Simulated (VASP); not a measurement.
# Ga2SbP (P-4m2) in VASP: single point with PBE

Aim: the single point of Ga2SbP with PBE.

All numbers are computed with VASP 6.6.1; they aren't measurements. Logs are shortened: lines on timing, memory, paths and dates and some standing lists are left out, and cuts for length are marked.

### 1 The cell of the first run

It takes space group P-4m2 (No. 115, tetragonal). The conventional cell has a = 4.093 Å, b = 4.093 Å, c = 5.714 Å, α = 90.00°, β = 90.00°, γ = 90.00°. Within 3.2 Å of P (site symmetry -4m2) lie 4 Ga at 2.41 Å. Within 3.2 Å of Ga (site symmetry 2mm) lie 2 P at 2.41 Å and 2 Sb at 2.58 Å. Sb (site symmetry -4m2) has 4 Ga at 2.58 Å within 3.4 Å.

### 2 Single point, PBE (uniaxial z strain -1.6%)

Input file INCAR:

```
SYSTEM = Ga2SbP
PREC = Accurate
ENCUT = 500
EDIFF = 1E-6
ISMEAR = -1
SIGMA = 0.02
LREAL = .False.
LASPH = .True.
NELM = 120
ALGO = Normal
ISIF = 2
LWAVE = .False.
LCHARG = .True.
GGA = PE
LELF = .True.
LVHAR = .True.
NBANDS = 31
GGA_COMPAT = .False.
```

Input file KPOINTS:

```
Automatic mesh
0
Gamma
  6 6 4
  0 0 0
```

Input file POSCAR:

```
Ga2SbP
1.0
    4.0926218735      0.0000000000      0.0000000000
    0.0000000000      4.0926218735      0.0000000000
    0.0000000000      0.0000000000      5.7135384487
P Ga Sb
1 2 1
Direct
    0.0000000000      0.0000000000      0.0000000000
    0.0000000000      0.5000000000      0.7763839162
    0.5000000000      0.0000000000      0.2236160838
    0.5000000000      0.5000000000      0.5000000000
```

Potentials or basis: VASP PAW PBE potentials, release 64 (P, Ga_d, Sb_d_GW).

Command:

```bash
$ cat potpaw_PBE.64/P/POTCAR potpaw_PBE.64/Ga_d/POTCAR potpaw_PBE.64/Sb_d_GW/POTCAR > POTCAR
$ mpirun -np 1 vasp_std > vasp.out
```

OUTCAR:

```text
SYSTEM = Ga2SbP
   PREC = Accurate
   ENCUT = 500
   EDIFF = 1E-6
   ISMEAR = -1
   LREAL = .False.
   LASPH = .True.
   NELM = 120
   ISIF = 2
   GGA = PE

 ion  position               nearest neighbor table
   1  0.000  0.000  0.000-   2 2.41   3 2.41   2 2.41   3 2.41
   2  0.000  0.500  0.776-   1 2.41   1 2.41   4 2.58   4 2.58
   3  0.500  0.000  0.224-   1 2.41   1 2.41   4 2.58   4 2.58
   4  0.500  0.500  0.500-   2 2.58   3 2.58   3 2.58   2 2.58

  LATTYP: Found a simple tetragonal cell.
 ALAT       =     4.0926218735
 C/A-ratio  =     1.3960582300

  Lattice vectors:

 A1 = (   4.0926218735,   0.0000000000,   0.0000000000)
 A2 = (   0.0000000000,   4.0926218735,   0.0000000000)
 A3 = (   0.0000000000,   0.0000000000,   5.7135384487)

Analysis of symmetry for initial positions (statically):
=====================================================================
 Subroutine PRICEL returns:
 Original cell was already a primitive cell.

 Routine SETGRP: Setting up the symmetry group for a
 simple tetragonal supercell.

 Subroutine GETGRP returns: Found  8 space group operations
 (whereof  8 operations were pure point group operations)
 out of a pool of 16 trial point group operations.

The static configuration has the point symmetry D_2d.

Analysis of symmetry for dynamics (positions and initial velocities):
=====================================================================
 Subroutine PRICEL returns:
 Original cell was already a primitive cell.

 Routine SETGRP: Setting up the symmetry group for a
 simple tetragonal supercell.

 Subroutine GETGRP returns: Found  8 space group operations
 (whereof  8 operations were pure point group operations)
 out of a pool of 16 trial point group operations.

The dynamic configuration has the point symmetry D_2d.

 Subroutine INISYM returns: Found  8 space group operations
 (whereof  8 operations are pure point group operations),
 and found     1 'primitive' translations

----------------------------------------------------------------------------------------

                                     Primitive cell

  volume of cell :      95.6992

  direct lattice vectors                    reciprocal lattice vectors
     4.092621873  0.000000000  0.000000000     0.244342143  0.000000000  0.000000000
     0.000000000  4.092621873  0.000000000     0.000000000  0.244342143  0.000000000
     0.000000000  0.000000000  5.713538449     0.000000000  0.000000000  0.175022888

  length of vectors
     4.092621873  4.092621873  5.713538449     0.244342143  0.244342143  0.175022888

  position of ions in fractional coordinates (direct lattice)
     0.000000000  0.000000000  0.000000000
     0.000000000  0.500000000  0.776383916
     0.500000000  0.000000000  0.223616084
     0.500000000  0.500000000  0.500000000

  ion indices of the primitive-cell ions
   primitive index   ion index
                 1           1
                 2           2
                 3           3
                 4           4

----------------------------------------------------------------------------------------

 KPOINTS: Automatic mesh

Automatic generation of k-mesh.
 Grid dimensions read from file:
 generate k-points for:    6    6    4

 Generating k-lattice:

  Cartesian coordinates                     Fractional coordinates (reciprocal lattice)
     0.040723691  0.000000000  0.000000000     0.166666667  0.000000000  0.000000000
     0.000000000  0.040723691  0.000000000     0.000000000  0.166666667  0.000000000
     0.000000000  0.000000000  0.043755722     0.000000000  0.000000000  0.250000000

  Length of vectors
     0.040723691  0.040723691  0.043755722

  Shift w.r.t. Gamma in fractional coordinates (k-lattice)
     0.000000000  0.000000000  0.000000000

 Subroutine IBZKPT returns following result:
 ===========================================

 Found     30 irreducible k-points:

 Following reciprocal coordinates:
            Coordinates               Weight
  0.000000  0.000000  0.000000      1.000000
  0.166667  0.000000  0.000000      4.000000
  0.333333  0.000000  0.000000      4.000000
  0.500000  0.000000  0.000000      2.000000
  0.166667  0.166667  0.000000      4.000000
  0.333333  0.166667  0.000000      8.000000
[... 16 lines left out ...]
  0.333333  0.000000  0.500000      4.000000
  0.500000  0.000000  0.500000      2.000000
 [... further k-points ...]
   k-points           NKPTS =     30   k-points in BZ     NKDIM =     30   number of bands    NBANDS=     31
   number of dos      NEDOS =    301   number of ions     NIONS =      4
   total plane-waves  NPLWV =  37800
   dimension x,y,z NGX =    30 NGY =   30 NGZ =   42
   dimension x,y,z NGXF=    60 NGYF=   60 NGZF=   84
   ions per type =               1   2   1
   NGX,Y,Z   is equivalent  to a cutoff of  12.19, 12.19, 12.22 a.u.
   NGXF,Y,Z  is equivalent  to a cutoff of  24.37, 24.37, 24.44 a.u.
 SYSTEM =  Ga2SbP
   PREC   = accura    normal or accurate (medium, high low for compatibility)
   ISTART =      0    job   : 0-new  1-cont  2-samecut
   ICHARG =      2    charge: 1-file 2-atom 10-const
   ISPIN  =      1    spin polarized calculation?
   LNONCOLLINEAR =      F non collinear calculations
   LSORBIT =      F    spin-orbit coupling
   LASPH  =      T    aspherical Exc in radial PAW
   ENCUT  =  500.0 eV  36.75 Ry    6.06 a.u.   7.46  7.46 10.42*2*pi/ulx,y,z
   NELM   =    120;   NELMIN=  2; NELMDL= -5     # of ELM steps
   EDIFF  = 0.1E-05   stopping-criterion for ELM
   LREAL  =      F    real-space projection
   EDIFFG = 0.1E-04   stopping-criterion for IOM
   NSW    =      0    number of steps for IOM
   IBRION =     -1    ionic relax: 0-MD 1-quasi-New 2-CG
   NFREE  =      0    steps in history (QN), initial steepest desc. (CG)
   ISIF   =      2    stress and relaxation
   ISYM   =      2    0-nonsym 1-usesym 2-fastsym
   POTIM  = 0.5000    time-step for ionic-motion
   TEBEG  =    0.0;   TEEND  =   0.0 temperature during run
   PSTRESS=    0.0 pullay stress
   NELECT =      46.0000    total number of electrons
   NUPDOWN=      -1.0000    fix difference up-down
   EMIN   =  10.00;   EMAX   =-10.00  energy-range for DOS
   EFERMI =   0.00;   METHOD = LEGACY
   ISMEAR =    -1;   SIGMA  =   0.02  broadening in eV -4-tet -1-fermi 0-gaus
   EFERMI_NEDOS =   21; number of points for ismear=-14 and -15
   IALGO  =     38    algorithm
   IMIX   =      4    mixing-type and parameters
     AMIX     =   0.40;   BMIX     =  1.00
     AMIX_MAG =   1.60;   BMIX_MAG =  1.00
  volume/ion in A,a.u.               =      23.92       161.45
  Fermi-wavevector in a.u.,A,eV,Ry     =   1.282403  2.423391 22.375575  1.644558
  Thomas-Fermi vector in A             =   2.414717
   LORBIT       =      0    0 simple, 1 ext, 2 COOP (PROOUT), +10 PAW based schemes
   GGA     = PE    functional components
   LHFCALC =     F    Hartree Fock is set to
   AEXX    =    0.0000 exact exchange contribution
   IVDW    =     0    specifies the selected vdW correction
   LEPSILON=     F    determine dielectric tensor
   LRPA    =     F    only Hartree local field effects (RPA)
 non-spin polarized calculation
  energy-cutoff  :      500.00
  volume of cell :       95.70
 maximum number of plane-waves:      2468
 NGX is ok and might be reduce to    30
   NGX = 15   NGY = 15   NGZ = 21

 number of electron      46.0000057 magnetization

 Free energy of the ion-electron system (eV)
  ---------------------------------------------------
  ext. energy  EPLUGINS =         0.00000000
  ---------------------------------------------------
  free energy    TOTEN  =       -16.15239164 eV

  energy without entropy =      -16.15236571  energy(sigma->0) =      -16.15237867

 E-fermi :   4.6382     XC(G=0):  -9.6279

 val. band max:        4.5261504551   @ k =   0.0000   0.0000   0.0000
 cond. band min:       4.7362787428   @ k =   0.0000   0.0000   0.0000
 fundamental gap:      0.2101282877
 Fermi energy:         4.6382255137

 k-point     1 :       0.0000    0.0000    0.0000
  band No.  band energies     occupation
      1     -24.0258      2.00000
      2     -24.0258      2.00000
      3     -24.0201      2.00000
      4     -24.0082      2.00000
      5     -23.9899      2.00000
      6     -10.5907      2.00000
[... 23 lines left out ...]
     30      11.2663      0.00000
     31      13.2748      0.00000

 k-point     2 :       0.1667    0.0000    0.0000
  band No.  band energies     occupation
      1     -24.0265      2.00000
      2     -24.0258      2.00000
      3     -24.0184      2.00000
      4     -24.0075      2.00000
      5     -23.9904      2.00000
      6     -10.5862      2.00000
[... 23 lines left out ...]
     30      11.9445      0.00000
     31      12.2344      0.00000

 k-point     3 :       0.3333    0.0000    0.0000
  band No.  band energies     occupation
      1     -24.0279      2.00000
      2     -24.0257      2.00000
      3     -24.0155      2.00000
      4     -24.0052      2.00000
      5     -23.9914      2.00000
      6     -10.5791      2.00000
[... 23 lines left out ...]
     30      10.8187      0.00000
     31      11.3450      0.00000

 k-point     4 :       0.5000    0.0000    0.0000
  band No.  band energies     occupation
      1     -24.0286      2.00000
      2     -24.0257      2.00000
      3     -24.0145      2.00000
      4     -24.0037      2.00000
      5     -23.9920      2.00000
      6     -10.5764      2.00000
[... 23 lines left out ...]
     30      10.4745      0.00000
     31      10.5690      0.00000

 k-point     5 :       0.1667    0.1667    0.0000
  band No.  band energies     occupation
      1     -24.0265      2.00000
      2     -24.0265      2.00000
      3     -24.0164      2.00000
      4     -24.0069      2.00000
      5     -23.9909      2.00000
      6     -10.5835      2.00000
[... 23 lines left out ...]
     30      10.8890      0.00000
     31      11.2233      0.00000
[... 542 lines left out ...]
     30      10.6976      0.00000
     31      10.6977      0.00000

 k-point    22 :       0.1667    0.0000    0.5000
  band No.  band energies     occupation
      1     -24.0266      2.00000
      2     -24.0258      2.00000
      3     -24.0183      2.00000
      4     -24.0074      2.00000
      5     -23.9904      2.00000
      6     -10.5717      2.00000
[... 23 lines left out ...]
     30       9.9915      0.00000
     31      10.2177      0.00000

 k-point    23 :       0.3333    0.0000    0.5000
  band No.  band energies     occupation
      1     -24.0280      2.00000
      2     -24.0257      2.00000
      3     -24.0155      2.00000
      4     -24.0051      2.00000
      5     -23.9914      2.00000
      6     -10.5738      2.00000
[... 23 lines left out ...]
     30      10.5410      0.00000
     31      12.0233      0.00000

 k-point    24 :       0.5000    0.0000    0.5000
  band No.  band energies     occupation
      1     -24.0287      2.00000
      2     -24.0257      2.00000
      3     -24.0145      2.00000
      4     -24.0036      2.00000
      5     -23.9920      2.00000
      6     -10.5766      2.00000
[... 23 lines left out ...]
     30      11.2263      0.00000
     31      12.0097      0.00000

 [... further k-points ...]
[... 5 lines left out ...]
  --------------------------------------------------------------------------------------
  -------------------------------------------------------------------------------------
  Total        1.7736158      1.7736158      2.2930143      0.0000000      0.0000000      0.0000000
  in kB       29.6935231     29.6935231     38.3891898      0.0000000      0.0000000      0.0000000
  external PRESSURE =      32.5920787 kB  Pullay stress =       0.0000000 kB

 VOLUME and BASIS-vectors are now :
 -----------------------------------------------------------------------------
  energy-cutoff  :      500.00
  volume of cell :       95.70
      direct lattice vectors                 reciprocal lattice vectors
     4.092621873  0.000000000  0.000000000     0.244342143  0.000000000  0.000000000
     0.000000000  4.092621873  0.000000000     0.000000000  0.244342143  0.000000000
     0.000000000  0.000000000  5.713538449     0.000000000  0.000000000  0.175022888

 POSITION                                       TOTAL-FORCE (eV/Angst)
 -----------------------------------------------------------------------------------
      0.00000      0.00000      0.00000         0.000000      0.000000      0.000000
      0.00000      2.04631      4.43590        -0.000000      0.000000      0.062953
      2.04631      0.00000      1.27764        -0.000000      0.000000     -0.062953
      2.04631      2.04631      2.85677        -0.000000     -0.000000      0.000000
 -----------------------------------------------------------------------------------
    total drift:                                0.000000      0.000000      0.000000

  FREE ENERGIE OF THE ION-ELECTRON SYSTEM (eV)
  ---------------------------------------------------
  free  energy   TOTEN  =       -16.1523916360 eV

  energy  without entropy=      -16.1523657097  energy(sigma->0) =      -16.15237867
```

It took 75 s on 1 thread of Intel Xeon Platinum 8488C (Sapphire Rapids), shared host; peak memory 0.25 GiB.

Results:

```
Free energy            : -16.1524 eV
Pressure               : 3.3 GPa
Largest force          : 0.063 eV/Å
Band gap on the k mesh : 0.21 eV
```

Forces in eV/Å, atoms in the order of the input:
```
P    0.000  0.000  0.000
Ga   0.000  0.000  0.063
Ga   0.000  0.000 -0.063
Sb   0.000  0.000  0.000
```

Caveat: the cell differs from its parent crystal (uniaxial z strain -1.6%); the cell stands under pressure; semilocal functionals underestimate gaps, and a narrow one can read as zero; spin-orbit coupling is left out, which moves the levels of the heavy elements.
